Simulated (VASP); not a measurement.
# TiPd3 (P4/mmm) in VASP: electric field gradients with LDA

Aim: the electric field gradients of TiPd3 with LDA.

Everything below comes from runs of VASP 6.6.1. Logs are shortened: lines on timing, memory, paths and dates and some standing lists are left out, and cuts for length are marked.

## (1) The cell of the first run

It takes space group P4/mmm (No. 123, tetragonal). Conventional cell: a = 3.820 Å, b = 3.820 Å, c = 3.896 Å, α = 90.00°, β = 90.00°, γ = 90.00°. Within 3.6 Å of Ti (site symmetry 4/mmm) lie 12 Pd at 2.70 to 2.73 Å. Within 3.6 Å of Pd (site symmetry mmm) lie 8 Pd at 2.70 to 2.73 Å and 4 Ti at 2.73 Å. Pd (site symmetry 4/mmm) has 4 Ti at 2.70 Å and 8 Pd at 2.73 Å within 3.6 Å.

## (2) Electric field gradients, LDA (zz strain of +2 %)

Input file INCAR:

```
ALGO = Normal
EDIFF = 1E-8
ENCUT = 470
GGA = CA
GGA_COMPAT = False
ISIF = 2
ISMEAR = -1
LASPH = True
LCHARG = False
LEFG = True
LREAL = False
LWAVE = False
NBANDS = 41
NELM = 120
PREC = Accurate
SIGMA = 0.05
```

Input file KPOINTS:

```
k-points
0
Gamma
  11 11 11
```

Input file POSCAR:

```
TiPd3
1.0
    3.8200000000      0.0000000000      0.0000000000
    0.0000000000      3.8200000000      0.0000000000
    0.0000000000      0.0000000000      3.8964000000
Ti Pd
1 3
Direct
    0.0000000000      0.0000000000      0.0000000000
    0.0000000000      0.5000000000      0.5000000000
    0.5000000000      0.0000000000      0.5000000000
    0.5000000000      0.5000000000      0.0000000000
```

Potentials or basis: VASP PAW LDA potentials, release 64 (Ti_sv, Pd_sv_GW).

On the command line:

```
cat potpaw_LDA.64/Ti_sv/POTCAR potpaw_LDA.64/Pd_sv_GW/POTCAR > POTCAR
mpirun -np 1 vasp_std > vasp.out
```

OUTCAR:

```text
EDIFF = 1E-8
   ENCUT = 470
   GGA = CA
   ISIF = 2
   ISMEAR = -1
   LASPH = True
   LREAL = False
   NELM = 120
   PREC = Accurate

 ion  position               nearest neighbor table
   1  0.000  0.000  0.000-   4 2.70   4 2.70   4 2.70   4 2.70   3 2.73   2 2.73   3 2.73   2 2.73
                             3 2.73   2 2.73   3 2.73   2 2.73
   2  0.000  0.500  0.500-   1 2.73   1 2.73   1 2.73   1 2.73
   3  0.500  0.000  0.500-   1 2.73   1 2.73   1 2.73   1 2.73
   4  0.500  0.500  0.000-   1 2.70   1 2.70   1 2.70   1 2.70

  LATTYP: Found a simple tetragonal cell.
 ALAT       =     3.8200000000
 C/A-ratio  =     1.0200000000

  Lattice vectors:

 A1 = (   3.8200000000,   0.0000000000,   0.0000000000)
 A2 = (   0.0000000000,   3.8200000000,   0.0000000000)
 A3 = (   0.0000000000,   0.0000000000,   3.8964000000)

Analysis of symmetry for initial positions (statically):
=====================================================================
 Subroutine PRICEL returns:
 Original cell was already a primitive cell.

 Routine SETGRP: Setting up the symmetry group for a
 simple tetragonal supercell.

 Subroutine GETGRP returns: Found 16 space group operations
 (whereof 16 operations were pure point group operations)
 out of a pool of 16 trial point group operations.

The static configuration has the point symmetry D_4h.

Analysis of symmetry for dynamics (positions and initial velocities):
=====================================================================
 Subroutine PRICEL returns:
 Original cell was already a primitive cell.

 Routine SETGRP: Setting up the symmetry group for a
 simple tetragonal supercell.

 Subroutine GETGRP returns: Found 16 space group operations
 (whereof 16 operations were pure point group operations)
 out of a pool of 16 trial point group operations.

The dynamic configuration has the point symmetry D_4h.

 Subroutine INISYM returns: Found 16 space group operations
 (whereof 16 operations are pure point group operations),
 and found     1 'primitive' translations

----------------------------------------------------------------------------------------

                                     Primitive cell

  volume of cell :      56.8578

  direct lattice vectors                    reciprocal lattice vectors
     3.820000000  0.000000000  0.000000000     0.261780105  0.000000000  0.000000000
     0.000000000  3.820000000  0.000000000     0.000000000  0.261780105  0.000000000
     0.000000000  0.000000000  3.896400000     0.000000000  0.000000000  0.256647161

  length of vectors
     3.820000000  3.820000000  3.896400000     0.261780105  0.261780105  0.256647161

  position of ions in fractional coordinates (direct lattice)
     0.000000000  0.000000000  0.000000000
     0.000000000  0.500000000  0.500000000
     0.500000000  0.000000000  0.500000000
     0.500000000  0.500000000  0.000000000

  ion indices of the primitive-cell ions
   primitive index   ion index
                 1           1
                 2           2
                 3           3
                 4           4

----------------------------------------------------------------------------------------

 KPOINTS: k-points

Automatic generation of k-mesh.
 Grid dimensions read from file:
 generate k-points for:   11   11   11

 Generating k-lattice:

  Cartesian coordinates                     Fractional coordinates (reciprocal lattice)
     0.023798191  0.000000000  0.000000000     0.090909091  0.000000000  0.000000000
     0.000000000  0.023798191  0.000000000     0.000000000  0.090909091  0.000000000
     0.000000000  0.000000000  0.023331560     0.000000000  0.000000000  0.090909091

  Length of vectors
     0.023798191  0.023798191  0.023331560

  Shift w.r.t. Gamma in fractional coordinates (k-lattice)
     0.000000000  0.000000000  0.000000000

 Subroutine IBZKPT returns following result:
 ===========================================

 Found    126 irreducible k-points:

 Following reciprocal coordinates:
            Coordinates               Weight
  0.000000  0.000000  0.000000      1.000000
  0.090909  0.000000  0.000000      4.000000
  0.181818  0.000000  0.000000      4.000000
  0.272727  0.000000  0.000000      4.000000
  0.363636  0.000000  0.000000      4.000000
  0.454545  0.000000  0.000000      4.000000
[... 16 lines left out ...]
  0.090909  0.000000  0.090909      8.000000
  0.181818  0.000000  0.090909      8.000000
 [... further k-points ...]
   k-points           NKPTS =    126   k-points in BZ     NKDIM =    126   number of bands    NBANDS=     41
   number of dos      NEDOS =    301   number of ions     NIONS =      4
   total plane-waves  NPLWV =  21952
   dimension x,y,z NGX =    28 NGY =   28 NGZ =   28
   dimension x,y,z NGXF=    56 NGYF=   56 NGZF=   56
   ions per type =               1   3
   NGX,Y,Z   is equivalent  to a cutoff of  12.19, 12.19, 11.95 a.u.
   NGXF,Y,Z  is equivalent  to a cutoff of  24.37, 24.37, 23.89 a.u.
 SYSTEM =  unknown system
   PREC   = accura    normal or accurate (medium, high low for compatibility)
   ISTART =      0    job   : 0-new  1-cont  2-samecut
   ICHARG =      2    charge: 1-file 2-atom 10-const
   ISPIN  =      1    spin polarized calculation?
   LNONCOLLINEAR =      F non collinear calculations
   LSORBIT =      F    spin-orbit coupling
   LASPH  =      T    aspherical Exc in radial PAW
   ENCUT  =  470.0 eV  34.54 Ry    5.88 a.u.   6.75  6.75  6.89*2*pi/ulx,y,z
   NELM   =    120;   NELMIN=  2; NELMDL= -5     # of ELM steps
   EDIFF  = 0.1E-07   stopping-criterion for ELM
   LREAL  =      F    real-space projection
   EDIFFG = 0.1E-06   stopping-criterion for IOM
   NSW    =      0    number of steps for IOM
   IBRION =     -1    ionic relax: 0-MD 1-quasi-New 2-CG
   NFREE  =      0    steps in history (QN), initial steepest desc. (CG)
   ISIF   =      2    stress and relaxation
   ISYM   =      2    0-nonsym 1-usesym 2-fastsym
   POTIM  = 0.5000    time-step for ionic-motion
   TEBEG  =    0.0;   TEEND  =   0.0 temperature during run
   PSTRESS=    0.0 pullay stress
   NELECT =      66.0000    total number of electrons
   NUPDOWN=      -1.0000    fix difference up-down
   EMIN   =  10.00;   EMAX   =-10.00  energy-range for DOS
   EFERMI =   0.00;   METHOD = LEGACY
   ISMEAR =    -1;   SIGMA  =   0.05  broadening in eV -4-tet -1-fermi 0-gaus
   EFERMI_NEDOS =   21; number of points for ismear=-14 and -15
   IALGO  =     38    algorithm
   IMIX   =      4    mixing-type and parameters
     AMIX     =   0.40;   BMIX     =  1.00
     AMIX_MAG =   1.60;   BMIX_MAG =  1.00
  volume/ion in A,a.u.               =      14.21        95.92
  Fermi-wavevector in a.u.,A,eV,Ry     =   1.720519  3.251309 40.275755  2.960184
  Thomas-Fermi vector in A             =   2.796943
   LORBIT       =      0    0 simple, 1 ext, 2 COOP (PROOUT), +10 PAW based schemes
   GGA     = CA    functional components
   LHFCALC =     F    Hartree Fock is set to
   AEXX    =    0.0000 exact exchange contribution
   IVDW    =     0    specifies the selected vdW correction
   LEPSILON=     F    determine dielectric tensor
   LRPA    =     F    only Hartree local field effects (RPA)
 non-spin polarized calculation
  energy-cutoff  :      470.00
  volume of cell :       56.86
 maximum number of plane-waves:      1336
 NGX is ok and might be reduce to    28

 number of electron      66.0000030 magnetization

 Free energy of the ion-electron system (eV)
  ---------------------------------------------------
  ext. energy  EPLUGINS =         0.00000000
  ---------------------------------------------------
  free energy    TOTEN  =       -26.42278435 eV

  energy without entropy =      -26.41077820  energy(sigma->0) =      -26.41678128

 E-fermi :  10.1174     XC(G=0): -13.8096

 val. band max:       10.1104277728   @ k =   0.0909   0.0909   0.1818
 cond. band min:      10.1440630267   @ k =   0.0909   0.0909   0.4545
 fundamental gap:      0.0336352540
 Fermi energy:        10.1173604585

 k-point     1 :       0.0000    0.0000    0.0000
  band No.  band energies     occupation
      1     -74.6305      2.00000
      2     -74.5579      2.00000
      3     -74.5251      2.00000
      4     -47.3327      2.00000
      5     -40.7485      2.00000
      6     -40.7485      2.00000
[... 33 lines left out ...]
     40      12.7118      0.00000
     41      20.1028      0.00000

 k-point     2 :       0.0909    0.0000    0.0000
  band No.  band energies     occupation
      1     -74.6298      2.00000
      2     -74.5576      2.00000
      3     -74.5262      2.00000
      4     -47.3329      2.00000
      5     -40.7467      2.00000
      6     -40.7441      2.00000
[... 33 lines left out ...]
     40      13.3587      0.00000
     41      20.0877      0.00000

 k-point     3 :       0.1818    0.0000    0.0000
  band No.  band energies     occupation
      1     -74.6278      2.00000
      2     -74.5566      2.00000
      3     -74.5289      2.00000
      4     -47.3331      2.00000
      5     -40.7383      2.00000
      6     -40.7290      2.00000
[... 33 lines left out ...]
     40      14.4203      0.00000
     41      19.9773      0.00000

 k-point     4 :       0.2727    0.0000    0.0000
  band No.  band energies     occupation
      1     -74.6251      2.00000
      2     -74.5551      2.00000
      3     -74.5330      2.00000
      4     -47.3336      2.00000
      5     -40.7274      2.00000
      6     -40.7120      2.00000
[... 825 lines left out ...]
     40      13.3118      0.00000
     41      20.4181      0.00000

 k-point    23 :       0.0909    0.0000    0.0909
  band No.  band energies     occupation
      1     -74.6288      2.00000
      2     -74.5585      2.00000
      3     -74.5261      2.00000
      4     -47.3329      2.00000
      5     -40.7449      2.00000
      6     -40.7425      2.00000
[... 33 lines left out ...]
     40      13.7700      0.00000
     41      20.4232      0.00000

 k-point    24 :       0.1818    0.0000    0.0909
  band No.  band energies     occupation
      1     -74.6269      2.00000
      2     -74.5575      2.00000
      3     -74.5289      2.00000
      4     -47.3332      2.00000
      5     -40.7380      2.00000
      6     -40.7345      2.00000
[... 33 lines left out ...]
     40      14.7176      0.00000
     41      20.1061      0.00000

 [... further k-points ...]

------------------------ aborting loop because EDIFF is reached ----------------------------------------

  FORCE on cell =-STRESS in cart. coord.  units (eV):
  Direction    XX          YY          ZZ          XY          YZ          ZX
  --------------------------------------------------------------------------------------
  -------------------------------------------------------------------------------------
  Total       -1.1590508     -1.1590508     -2.2852775      0.0000000     -0.0000000      0.0000000
  in kB      -32.6604961    -32.6604961    -64.3960554      0.0000000     -0.0000000      0.0000000
  external PRESSURE =     -43.2390159 kB  Pullay stress =       0.0000000 kB

 VOLUME and BASIS-vectors are now :
 -----------------------------------------------------------------------------
  energy-cutoff  :      470.00
  volume of cell :       56.86
      direct lattice vectors                 reciprocal lattice vectors
     3.820000000  0.000000000  0.000000000     0.261780105  0.000000000  0.000000000
     0.000000000  3.820000000  0.000000000     0.000000000  0.261780105  0.000000000
     0.000000000  0.000000000  3.896400000     0.000000000  0.000000000  0.256647161

 POSITION                                       TOTAL-FORCE (eV/Angst)
 -----------------------------------------------------------------------------------
      0.00000      0.00000      0.00000         0.000000      0.000000      0.000000
      0.00000      1.91000      1.94820         0.000000      0.000000      0.000000
      1.91000      0.00000      1.94820         0.000000      0.000000      0.000000
      1.91000      1.91000      0.00000         0.000000      0.000000      0.000000
 -----------------------------------------------------------------------------------
    total drift:                                0.000000      0.000000      0.000000

  FREE ENERGIE OF THE ION-ELECTRON SYSTEM (eV)
  ---------------------------------------------------
  free  energy   TOTEN  =       -26.4227843540 eV

  energy  without entropy=      -26.4107782036  energy(sigma->0) =      -26.41678128

 Electric field gradients (V/A^2)
---------------------------------------------------------------------
 ion       V_xx      V_yy      V_zz      V_xy      V_xz      V_yz
---------------------------------------------------------------------
   1      -0.499    -0.499     0.997    -0.000     0.000    -0.000
   2     -74.388    32.132    42.256    -0.000    -0.000    -0.000
   3      32.132   -74.388    42.256    -0.000    -0.000    -0.000
   4      37.769    37.769   -75.539    -0.000     0.000    -0.000
---------------------------------------------------------------------

 Electric field gradients after diagonalization (V/A^2)
 (convention: |V_zz| > |V_xx| > |V_yy|)
----------------------------------------------------------------------
 ion       V_xx      V_yy      V_zz     asymmetry (V_yy - V_xx)/ V_zz
----------------------------------------------------------------------
   1      -0.499    -0.499     0.997       0.000
   2      42.256    32.132   -74.388       0.136
   3      42.256    32.132   -74.388       0.136
   4      37.769    37.769   -75.539       0.000
----------------------------------------------------------------------

           NMR quadrupolar parameters

 Cq : quadrupolar parameter    Cq=e*Q*V_zz/h
 eta: asymmetry parameters     (V_yy - V_xx)/ V_zz
 Q  : nuclear electric quadrupole moment in mb (millibarn)
----------------------------------------------------------------------
 ion       Cq(MHz)       eta       Q (mb)
----------------------------------------------------------------------
   1       0.002       0.000       1.000
   2      -0.180       0.136       1.000
   3      -0.180       0.136       1.000
   4      -0.183       0.000       1.000
----------------------------------------------------------------------
```

Run time: 8 min. Hardware: 1 thread of Intel Xeon Platinum 8259CL at 2.50GHz (Skylake/Cascade Lake), shared host; peak memory 0.33 GiB.

What came out:

```yaml
Free_energy: -26.4228 eV
Pressure: -4.3 GPa
Band_gap_on_the_k_mesh: zero (bands 33 and 34 overlap by 1.29 eV)
Largest_electric_field_gradient_by_atom: Ti +1.0; Pd -74.4, -75.5 (each value once) V/Å²
```

Electric field gradients, principal values (V/Å²):
```
atom   least  middle  greatest (by size)
1 Ti  -0.499  -0.499               0.997
2 Pd  32.132  42.256             -74.388
3 Pd  32.132  42.256             -74.388
4 Pd  37.769  37.769             -75.539
```

Caveat: the cell differs from its parent crystal (zz strain of +2 %); the cell stands under tension; without QUAD_EFG the Cq values of the log hold for a quadrupole moment of 1 mb, not for the nuclei.

The gap in the log of VASP goes by the Fermi energy; the results here count the filled bands.